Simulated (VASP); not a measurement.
# H2RuCl in VASP: notebook

Runs on H2RuCl. Level: PBE. Tasks: single point.

Program: VASP 6.6.1. These are calculated values, not measurements. Logs are shortened: lines on timing, memory, paths and dates and some standing lists are left out, and cuts for length are marked.

### 1 The cell of the first run

The typed cell holds 8 atoms: a = 3.267 Å, b = 4.593 Å, c = 5.656 Å, α = 89.98°, β = 89.86°, γ = 90.05°.

### 2 Single point, PBE

Input file INCAR:

```
SYSTEM = H2RuCl
PREC     = Accurate       ! precision mode
ENCUT    = 520            ! plane-wave cutoff, eV
EDIFF    = 1E-6           ! SCF threshold, eV
ISMEAR   = 0              ! smearing method
SIGMA    = 0.2            ! smearing width, eV
LREAL    = .False.        ! projectors in reciprocal space
LASPH    = .True.         ! aspherical terms in the spheres
NELM     = 60             ! most SCF steps
ALGO     = Normal         ! electronic algorithm
ISIF     = 2              ! what is computed and relaxed
LWAVE    = .False.        ! write WAVECAR
LCHARG   = .False.        ! write CHGCAR
GGA      = PE             ! functional
NBANDS   = 33             ! bands
```

Input file KPOINTS:

```
regular mesh
0
Gamma
  6 6 4
  0 0 0
```

Input file POSCAR:

```
H2RuCl
1.0
   -3.2670089071     -0.0038612129      0.0000826925
    0.0035731076     -0.0015430293     -4.5934866197
   -0.0069391300     -5.6556843873     -0.0001259049
H Ru Cl
4 2 2
Direct
    0.5208069380      0.5000658150      0.8253714901
    0.9795006145      0.4999633125      0.3259022142
   -0.0210462823      0.5001136570      0.6748014641
    0.5207417721      0.4998284101      0.1740883552
    0.4208796594      0.4999612550      0.4999515302
    0.0791466211      0.5000528279      1.0001602954
    0.5341976225     -0.0000115785      0.4999390932
   -0.0342269452      1.0000263011     -0.0002144422
```

Potentials or basis: VASP PAW PBE potentials, release 64 (H, Ru_pv, Cl).

Started as:

```console
cat potpaw_PBE.64/H/POTCAR potpaw_PBE.64/Ru_pv/POTCAR potpaw_PBE.64/Cl/POTCAR > POTCAR
mpirun -np 1 vasp_std > vasp.out
```

OUTCAR:

```text
SYSTEM = H2RuCl
   PREC = Accurate
   ENCUT = 520
   EDIFF = 1E-6
   ISMEAR = 0
   LREAL = .False.
   LASPH = .True.
   NELM = 60
   ISIF = 2
   GGA = PE

 ion  position               nearest neighbor table
   1  0.521  0.500  0.825-   6 1.75   5 1.87   6 2.08
   2  0.980  0.500  0.326-   5 1.75   6 1.87   5 2.07
   3  0.979  0.500  0.675-   5 1.75   6 1.87   5 2.08
   4  0.521  0.500  0.174-   6 1.75   5 1.87   6 2.07
   5  0.421  0.500  0.500-   2 1.75   3 1.75   1 1.87   4 1.87   2 2.07   3 2.08   7 2.33   7 2.33
                             6 3.04   6 3.04
   6  0.079  0.500  0.000-   1 1.75   4 1.75   3 1.87   2 1.87   4 2.07   1 2.08   8 2.33   8 2.33
                             5 3.04   5 3.04
   7  0.534  1.000  0.500-   5 2.33   5 2.33
   8  0.966  0.000  1.000-   6 2.33   6 2.33

  LATTYP: Found a triclinic cell.
 ALAT       =     3.2670111899
 B/A-ratio  =     2.0013052473
 C/A-ratio  =     1.4060215902
 COS(alpha) =     0.0000921246
 COS(beta)  =     0.0008027775
 COS(gamma) =     0.5017575445

  Lattice vectors:

 A1 = (  -3.2670089071,  -0.0038612129,   0.0000826925)
 A2 = (  -3.2739480371,  -5.6595456002,  -0.0000432124)
 A3 = (  -0.0035731076,   0.0015430293,   4.5934866197)

Analysis of symmetry for initial positions (statically):
=====================================================================
 Subroutine PRICEL returns:
 Original cell was already a primitive cell.

 Routine SETGRP: Setting up the symmetry group for a
 triclinic supercell.

 Subroutine GETGRP returns: Found  1 space group operations
 (whereof  1 operations were pure point group operations)
 out of a pool of  2 trial point group operations.

The static configuration has the point symmetry C_1 .

Analysis of symmetry for dynamics (positions and initial velocities):
=====================================================================
 Subroutine PRICEL returns:
 Original cell was already a primitive cell.

 Routine SETGRP: Setting up the symmetry group for a
 triclinic supercell.

 Subroutine GETGRP returns: Found  1 space group operations
 (whereof  1 operations were pure point group operations)
 out of a pool of  2 trial point group operations.

The dynamic configuration has the point symmetry C_1 .

 Subroutine INISYM returns: Found  1 space group operations
 (whereof  1 operations are pure point group operations),
 and found     1 'primitive' translations

----------------------------------------------------------------------------------------

                                     Primitive cell

  volume of cell :      84.8745

  direct lattice vectors                    reciprocal lattice vectors
    -3.267008907 -0.003861213  0.000082692    -0.306090831  0.000375557 -0.000238223
     0.003573108 -0.001543029 -4.593486620    -0.000005516  0.000004853 -0.217699562
    -0.006939130 -5.655684387 -0.000125905     0.000208974 -0.176813519  0.000059557

  length of vectors
     3.267011190  4.593488269  5.655688646     0.306091154  0.217699563  0.176813652

  position of ions in fractional coordinates (direct lattice)
     0.520806938  0.500065815  0.825371490
     0.979500614  0.499963313  0.325902214
     0.978953718  0.500113657  0.674801464
     0.520741772  0.499828410  0.174088355
     0.420879659  0.499961255  0.499951530
     0.079146621  0.500052828  0.000160295
     0.534197623  0.999988421  0.499939093
     0.965773055  0.000026301  0.999785558

  ion indices of the primitive-cell ions
   primitive index   ion index
                 1           1
                 2           2
                 3           3
                 4           4
                 5           5
                 6           6
                 7           7
                 8           8

----------------------------------------------------------------------------------------

 KPOINTS: regular mesh

Automatic generation of k-mesh.
 Grid dimensions read from file:
 generate k-points for:    6    6    4

 Generating k-lattice:

  Cartesian coordinates                     Fractional coordinates (reciprocal lattice)
    -0.051015138  0.000062593 -0.000039704     0.166666667  0.000000000  0.000000000
    -0.000000919  0.000000809 -0.036283260    -0.000000000  0.166666667  0.000000000
     0.000052243 -0.044203380  0.000014889     0.000000000  0.000000000  0.250000000

  Length of vectors
     0.051015192  0.036283260  0.044203413

  Shift w.r.t. Gamma in fractional coordinates (k-lattice)
     0.000000000  0.000000000  0.000000000

 Subroutine IBZKPT returns following result:
 ===========================================

 Found     76 irreducible k-points:

 Following reciprocal coordinates:
            Coordinates               Weight
  0.000000  0.000000  0.000000      1.000000
  0.166667  0.000000 -0.000000      2.000000
  0.333333  0.000000  0.000000      2.000000
  0.500000  0.000000  0.000000      1.000000
  0.000000  0.166667  0.000000      2.000000
  0.166667  0.166667  0.000000      2.000000
[... 16 lines left out ...]
  0.333333 -0.000000  0.250000      2.000000
  0.500000  0.000000  0.250000      2.000000
 [... further k-points ...]
   k-points           NKPTS =     76   k-points in BZ     NKDIM =     76   number of bands    NBANDS=     33
   number of dos      NEDOS =    301   number of ions     NIONS =      8
   total plane-waves  NPLWV =  36288
   dimension x,y,z NGX =    24 NGY =   36 NGZ =   42
   dimension x,y,z NGXF=    48 NGYF=   72 NGZF=   84
   ions per type =               4   2   2
   NGX,Y,Z   is equivalent  to a cutoff of  12.21, 13.03, 12.35 a.u.
   NGXF,Y,Z  is equivalent  to a cutoff of  24.43, 26.06, 24.69 a.u.
 SYSTEM =  H2RuCl
   PREC   = accura    normal or accurate (medium, high low for compatibility)
   ISTART =      0    job   : 0-new  1-cont  2-samecut
   ICHARG =      2    charge: 1-file 2-atom 10-const
   ISPIN  =      1    spin polarized calculation?
   LNONCOLLINEAR =      F non collinear calculations
   LSORBIT =      F    spin-orbit coupling
   LASPH  =      T    aspherical Exc in radial PAW
   ENCUT  =  520.0 eV  38.22 Ry    6.18 a.u.   6.07  8.54 10.52*2*pi/ulx,y,z
   NELM   =     60;   NELMIN=  2; NELMDL= -5     # of ELM steps
   EDIFF  = 0.1E-05   stopping-criterion for ELM
   LREAL  =      F    real-space projection
   EDIFFG = 0.1E-04   stopping-criterion for IOM
   NSW    =      0    number of steps for IOM
   IBRION =     -1    ionic relax: 0-MD 1-quasi-New 2-CG
   NFREE  =      0    steps in history (QN), initial steepest desc. (CG)
   ISIF   =      2    stress and relaxation
   ISYM   =      2    0-nonsym 1-usesym 2-fastsym
   POTIM  = 0.5000    time-step for ionic-motion
   TEBEG  =    0.0;   TEEND  =   0.0 temperature during run
   PSTRESS=    0.0 pullay stress
   NELECT =      46.0000    total number of electrons
   NUPDOWN=      -1.0000    fix difference up-down
   EMIN   =  10.00;   EMAX   =-10.00  energy-range for DOS
   EFERMI =   0.00;   METHOD = LEGACY
   ISMEAR =     0;   SIGMA  =   0.20  broadening in eV -4-tet -1-fermi 0-gaus
   EFERMI_NEDOS =   21; number of points for ismear=-14 and -15
   IALGO  =     38    algorithm
   IMIX   =      4    mixing-type and parameters
     AMIX     =   0.40;   BMIX     =  1.00
     AMIX_MAG =   1.60;   BMIX_MAG =  1.00
  volume/ion in A,a.u.               =      10.61        71.60
  Fermi-wavevector in a.u.,A,eV,Ry     =   1.334755  2.522322 24.239757  1.781572
  Thomas-Fermi vector in A             =   2.463512
   LORBIT       =      0    0 simple, 1 ext, 2 COOP (PROOUT), +10 PAW based schemes
   GGA     = PE    functional components
   LHFCALC =     F    Hartree Fock is set to
   AEXX    =    0.0000 exact exchange contribution
   IVDW    =     0    specifies the selected vdW correction
   LEPSILON=     F    determine dielectric tensor
   LRPA    =     F    only Hartree local field effects (RPA)
 non-spin polarized calculation
 Gauss-broadening in eV      SIGMA  =   0.20
  energy-cutoff  :      520.00
  volume of cell :       84.87
 maximum number of plane-waves:      2320
   NGX = 13   NGY = 17   NGZ = 21

 number of electron      46.0000006 magnetization

 Free energy of the ion-electron system (eV)
  ---------------------------------------------------
  ext. energy  EPLUGINS =         0.00000000
  ---------------------------------------------------
  free energy    TOTEN  =       -34.73621139 eV

  energy without entropy =      -34.63963415  energy(sigma->0) =      -34.68792277

 E-fermi :   5.7472     XC(G=0): -10.9449

 val. band max:        5.7326896020   @ k =  -0.3333   0.5000   0.2500
 cond. band min:       5.7557722973   @ k =   0.1667   0.5000   0.2500
 fundamental gap:      0.0230826953
 Fermi energy:         5.7472407159

 k-point     1 :       0.0000    0.0000    0.0000
  band No.  band energies     occupation
      1     -36.9228      2.00000
      2     -36.8769      2.00000
      3     -36.8600      2.00000
      4     -36.7400      2.00000
      5     -36.7035      2.00000
      6     -36.6875      2.00000
[... 25 lines left out ...]
     32      15.0920      0.00000
     33      15.1697      0.00000

 k-point     2 :       0.1667    0.0000   -0.0000
  band No.  band energies     occupation
      1     -36.9152      2.00000
      2     -36.8748      2.00000
      3     -36.8589      2.00000
      4     -36.7424      2.00000
      5     -36.7244      2.00000
      6     -36.7104      2.00000
[... 25 lines left out ...]
     32      15.2264      0.00000
     33      15.4160      0.00000

 k-point     3 :       0.3333    0.0000    0.0000
  band No.  band energies     occupation
      1     -36.8991      2.00000
      2     -36.8706      2.00000
      3     -36.8569      2.00000
      4     -36.7655      2.00000
      5     -36.7563      2.00000
      6     -36.7482      2.00000
[... 25 lines left out ...]
     32      15.3710      0.00000
     33      15.6402      0.00000

 k-point     4 :       0.5000    0.0000    0.0000
  band No.  band energies     occupation
      1     -36.8904      2.00000
      2     -36.8684      2.00000
      3     -36.8559      2.00000
      4     -36.7854      2.00000
      5     -36.7795      2.00000
      6     -36.7518      2.00000
[... 25 lines left out ...]
     32      15.3015      0.00000
     33      15.4736      0.00000

 k-point     5 :       0.0000    0.1667    0.0000
  band No.  band energies     occupation
      1     -36.9227      2.00000
      2     -36.8780      2.00000
      3     -36.8610      2.00000
      4     -36.7400      2.00000
      5     -36.7035      2.00000
      6     -36.6875      2.00000
[... 604 lines left out ...]
 k-point    22 :       0.1667    0.0000    0.2500
  band No.  band energies     occupation
      1     -36.8934      2.00000
      2     -36.8725      2.00000
      3     -36.8612      2.00000
      4     -36.7774      2.00000
      5     -36.7157      2.00000
      6     -36.7063      2.00000
[... 25 lines left out ...]
     32      15.0304      0.00000
     33      15.5852      0.00000

 k-point    23 :       0.3333   -0.0000    0.2500
  band No.  band energies     occupation
      1     -36.8848      2.00000
      2     -36.8686      2.00000
      3     -36.8589      2.00000
      4     -36.7956      2.00000
      5     -36.7551      2.00000
      6     -36.7337      2.00000
[... 25 lines left out ...]
     32      15.0977      0.00000
     33      15.7312      0.00000

 k-point    24 :       0.5000    0.0000    0.2500
  band No.  band energies     occupation
      1     -36.8813      2.00000
      2     -36.8666      2.00000
      3     -36.8578      2.00000
      4     -36.8096      2.00000
      5     -36.7733      2.00000
      6     -36.7429      2.00000
[... 25 lines left out ...]
     32      14.8872      0.00000
     33      15.1620      0.00000

 [... further k-points ...]

------------------------ aborting loop because EDIFF is reached ----------------------------------------

  FORCE on cell =-STRESS in cart. coord.  units (eV):
  Direction    XX          YY          ZZ          XY          YZ          ZX
  --------------------------------------------------------------------------------------
  -------------------------------------------------------------------------------------
  Total       -0.0260778     -0.0498071     -0.0739220     -0.0150533     -0.0088344      0.0164935
  in kB       -0.4922701     -0.9402098     -1.3954274     -0.2841612     -0.1667662      0.3113481
  external PRESSURE =      -0.9426357 kB  Pullay stress =       0.0000000 kB

 VOLUME and BASIS-vectors are now :
 -----------------------------------------------------------------------------
  energy-cutoff  :      520.00
  volume of cell :       84.87
      direct lattice vectors                 reciprocal lattice vectors
    -3.267008907 -0.003861213  0.000082692    -0.306090831  0.000375557 -0.000238223
     0.003573108 -0.001543029 -4.593486620    -0.000005516  0.000004853 -0.217699562
    -0.006939130 -5.655684387 -0.000125905     0.000208974 -0.176813519  0.000059557

 POSITION                                       TOTAL-FORCE (eV/Angst)
 -----------------------------------------------------------------------------------
     -1.70542     -4.67082     -2.29711        -0.008937      0.002798      0.000465
     -3.20051     -1.84775     -2.29653         0.011541      0.002917     -0.000453
     -3.20115     -3.82102     -2.29727         0.004856      0.001473      0.000299
     -1.70069     -0.98737     -2.29593        -0.008685     -0.004297     -0.000594
     -1.37670     -2.82996     -2.29659        -0.014383      0.000986     -0.000754
     -0.25679     -0.00198     -2.29698         0.015696     -0.002026      0.000865
     -1.74512     -2.83110     -4.59345         0.006183     -0.001995     -0.000167
     -3.16213     -5.65820     -0.00017        -0.006270      0.000144      0.000339
 -----------------------------------------------------------------------------------
    total drift:                                0.000105     -0.000006     -0.000000

  FREE ENERGIE OF THE ION-ELECTRON SYSTEM (eV)
  ---------------------------------------------------
  free  energy   TOTEN  =       -34.7362113906 eV

  energy  without entropy=      -34.6396341460  energy(sigma->0) =      -34.68792277
```

Run time: 76 s. Hardware: 1 thread of Intel Xeon 6975P-C (Granite Rapids), shared host; peak memory 0.31 GiB.

Results:

```
Free energy            : -34.7362 eV
Pressure               : -0.1 GPa
Largest force          : 0.016 eV/Å
Band gap on the k mesh : zero (bands 23 and 24 overlap by 1.12 eV)
```

Forces on the atoms (eV/Å):
```
H   -0.009  0.003  0.000
H    0.012  0.003  0.000
H    0.005  0.001  0.000
H   -0.009 -0.004 -0.001
Ru  -0.014  0.001 -0.001
Ru   0.016 -0.002  0.001
Cl   0.006 -0.002  0.000
Cl  -0.006  0.000  0.000
```

(Continued in part 2 of 2.)

The gap in the log of VASP goes by the Fermi energy; the results here count the filled bands.